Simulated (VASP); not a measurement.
Write the native input for VASP 6.6.1 that does the following.

```yaml
Task: single point
Functional: PBE
Potentials_or_basis: VASP PAW PBE potentials, release 64 (W_sv, F)
Cutoff: 520 eV
k_mesh: 6 × 6 × 6
Occupations: gaussian, width 0.1 eV
Spin: no spin polarisation
Dipole_correction: no
Further_INCAR_settings: ALGO = Normal; EDIFF = 1e-07; NBANDS = 18
```

The structure of WF lies in POSCAR:

```
WF
1.0
    1.3488201152      0.7787416566      5.5558184452
   -1.3488201152      0.7787416566      5.5558184452
    0.0000000000     -1.5574833132      5.5558184452
W F
1 1
Direct
    0.1803937079      0.1803937079      0.1803937079
    0.0683629121      0.0683629121      0.0683629121
```

One way to write it, as run:

INCAR

```
SYSTEM = WF
PREC = Accurate ; ENCUT = 520
EDIFF = 1E-7 ; ISMEAR = 0
SIGMA = 0.1 ; LREAL = .FALSE.
LASPH = .TRUE. ; NELM = 80
ALGO = Normal ; ISIF = 2
LWAVE = .FALSE. ; LCHARG = .TRUE.
GGA = PE ; LELF = .TRUE.
LVHAR = .TRUE. ; NBANDS = 18
```

KPOINTS

```
regular mesh
0
G
  6 6 6
  0 0 0
```

Potentials or basis: VASP PAW PBE potentials, release 64 (W_sv, F).

The run is started by

```bash
$ cat potpaw_PBE.64/W_sv/POTCAR potpaw_PBE.64/F/POTCAR > POTCAR
$ mpirun -np 1 vasp_std > vasp.out
```

Results of the run:

```yaml
Pressure: 1.4 GPa
Largest_force: 0.421 eV/Å
Band_gap_on_the_k_mesh: zero (an odd number of electrons rules out a gap without spin polarisation)
```

Caveat: the k points lie up to 0.45 Å⁻¹ apart, too coarse for converged energies and pressures of a metal; spin-orbit coupling is left out, which moves the levels of the heavy elements; an odd number of electrons without spin polarisation forces a metal; a magnetic or distorted state may lie lower.

Wall time 65 s on 1 thread of Intel Xeon 8481C (shared host), peak memory 0.32 GiB.
